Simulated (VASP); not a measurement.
Here is a VASP 6.6.1 calculation.

The input INCAR:

```
SYSTEM = Ti
ALGO = Normal
EDIFF = 1E-6
ENCUT = 500
GGA = PE
GGA_COMPAT = .FALSE.
ISIF = 2
ISMEAR = 0
LASPH = .TRUE.
LCHARG = .FALSE.
LREAL = .FALSE.
LWAVE = .FALSE.
NBANDS = 12
NELM = 120
PREC = Accurate
SIGMA = 0.1
```

Contents of KPOINTS:

```
k-points
0
G
  8 8 8
  0 0 0
```

POSCAR

```
Ti
1.0
   -1.6647715989      1.6647715989      1.6647715989
    1.6647715989     -1.6647715989      1.6647715989
    1.6647715989      1.6647715989     -1.6647715989
Ti
1
Direct
    0.0000000000      0.0000000000      0.0000000000
```

Potentials or basis: VASP PAW PBE potentials, release 64 (Ti_sv).

Command:

```console
$ cat potpaw_PBE.64/Ti_sv/POTCAR > POTCAR
$ mpirun -np 1 vasp_std > vasp.out
```

Question: Estimate the pressure.

Answer: -6.8 GPa.

Question: Estimate the band gap on the k mesh.

Answer: Zero (bands 6 and 7 overlap by 1.52 eV).

Caveat: the cell differs from its parent crystal (Zr replaced by Ti, lengths x 0.949, strained); the cell stands under tension.

Timing: the PBE single point behind this took 5 s (wall time) on one MPI rank of Intel Xeon Platinum 8259CL (Skylake/Cascade Lake). The host was shared, so the time is rough.
